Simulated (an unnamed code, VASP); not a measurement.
## Au: VASP beside the unnamed code

File INCAR:

```
  ALGO = Normal
  DIPOL = 0.5 0.5 0.363
  EDIFF = 1E-6
  ENCUT = 400
  GGA = PE
  GGA_COMPAT = F
  IDIPOL = 3
  ISIF = 2
  ISMEAR = 1
  IVDW = 12
  LASPH = T
  LCHARG = F
  LDIPOL = T
  LREAL = F
  LWAVE = F
  NBANDS = 42
  NELM = 120
  NELMDL = -8
  PREC = Accurate
  SIGMA = 0.1
```

Contents of KPOINTS:

```
k-points
0
Gamma
  15 15 1
```

POSCAR

```
Au
1.0
    2.8939869314      0.0000000000      0.0000000000
   -1.4469934657      2.5062662008      0.0000000000
    0.0000000000      0.0000000000     35.7449445119
Au
6
Direct
    0.0000000000      0.0000000000      0.1958318888
    0.6666666667      0.3333333333      0.2636837287
    0.3333333333      0.6666666667      0.3300772498
    0.0000000000      0.0000000000      0.3967576709
    0.6666666667      0.3333333333      0.4631000650
    0.3333333333      0.6666666667      0.5305253137
```

Input for the unnamed code:

```yaml
crystal:
  lattice:
    - [2.8939869314, 0.0, 0.0]
    - [-1.4469934657, 2.5062662008, 0.0]
    - [0.0, 0.0, 35.7449445119]
  atoms:
    - { symbol: Au, position: [0.0, 0.0, 0.1958318888] }
    - { symbol: Au, position: [0.6666666667, 0.3333333333, 0.2636837287] }
    - { symbol: Au, position: [0.3333333333, 0.6666666667, 0.3300772498] }
    - { symbol: Au, position: [0.0, 0.0, 0.3967576709] }
    - { symbol: Au, position: [0.6666666667, 0.3333333333, 0.463100065] }
    - { symbol: Au, position: [0.3333333333, 0.6666666667, 0.5305253137] }
basis:
  ecutwfc: 420
kpoints:
  mp_grid: { grid: [15, 15, 1] }
hamiltonian:
  xc: pbe
  dispersion: d3bj
  pseudopotentials: { kind: paw, paw: { folder: soft_1 } }
scf:
  occupations: { method: methfessel_paxton, width: 0.1 }
  n_extra_bands: 10
  max_iter: 160
output:
  forces: true
  eigenvalues: true
  write_density: true
  write_potential: true
  elf: true
  volumetric_format: npy
efield:
  axis: 3
  dipole_correction: true
```

Alike in both runs: task single point; functional PBE; dispersion D3(BJ); k mesh 15 × 15 × 1; occupations methfessel-paxton of order 1, width 0.1 eV; no spin polarisation.

|  | VASP | unnamed code |
| --- | --- | --- |
| version | VASP 6.6.1 | unnamed code |
| potentials or method | VASP PAW PBE potentials, release 64 (Au) | scalar-relativistic, plane waves, PAW |
| plane-wave cutoff (eV) | 400 | 420 |
| valence electrons in the cell | 66 | 114 |

The unnamed code gave:

```
gap on the k mesh at the Fermi level (eV) : none
rms of the force components (eV/Å)        : 0.020
```

**Question.** Estimate VASP's values.

**Answer.** gap on the k mesh at the Fermi level (eV): none; rms of the force components (eV/Å): 0.018.

Atom by atom the forces differ by 0.003 eV/Å (rms over components). A gap of «none» marks a metal or a gap that the smearing closes. VASP's potentials hold 66 valence electrons a cell and the unnamed code's 114, so a difference there can come from the potentials and not from the codes.

Neither program's run includes spin-orbit coupling.

Cost of the runs:

|  | VASP | unnamed code |
| --- | --- | --- |
| wall time | not given | 8.2 s |
| run on | 1 core | 4 threads |
| processor | Intel Xeon 8259CL | Intel Xeon 6975P-C (Granite Rapids) |
| launch command | `mpirun -np 1 vasp_std > vasp.out` | `dft run input.yaml --threads 4 --pin off --max-ram 10240MiB --backend cpu --events-out ev --progress --plain --runs-dir out` |

Each time is that of a single run on a host shared with other jobs, which can slow it. A run may also have computed things that aren't shown. The unnamed code was a development build.
